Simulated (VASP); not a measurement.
Here is a VASP 6.6.1 calculation.

INCAR

```
PREC = Accurate
ENCUT = 500
EDIFF = 1E-6
ISMEAR = 0
SIGMA = 0.05
LREAL = False
LASPH = True
NELM = 120
ALGO = Normal
ISIF = 2
LWAVE = False
LCHARG = False
NBANDS = 29
GGA_COMPAT = False
```

Contents of KPOINTS:

```
Automatic mesh
0
Gamma
  4 4 4
```

File POSCAR:

```
SrGeSe3
1.0
    4.9314894896      0.0000000000      0.0000000000
    0.0000000000      4.9314894896      0.0000000000
    0.0000000000      0.0000000000      4.9314894896
Sr Ge Se
1 1 3
Direct
    0.0000000000      0.0000000000      0.0000000000
    0.5000000000      0.5000000000      0.5000000000
    0.5000000000      0.5000000000      0.0000000000
    0.5000000000      0.0000000000      0.5000000000
    0.0000000000      0.5000000000      0.5000000000
```

Potentials or basis: VASP PAW LDA potentials, release 64 (Sr_sv, Ge_d, Se).

The run is started by

```sh
$ cat potpaw_LDA.64/Sr_sv/POTCAR potpaw_LDA.64/Ge_d/POTCAR potpaw_LDA.64/Se/POTCAR > POTCAR
$ mpirun -np 1 vasp_std > vasp.out
```

Task: What does it give for the band gap on the k mesh?

Result: Zero (bands 21 and 22 overlap by 1.45 eV).

Task: What does it give for the pressure?

Result: 1.6 GPa.

Timing: the LDA single point behind this (5 atoms in its input) took 23 s (wall time) on one MPI rank of Intel Xeon (Emerald Rapids). The host was shared with other jobs.
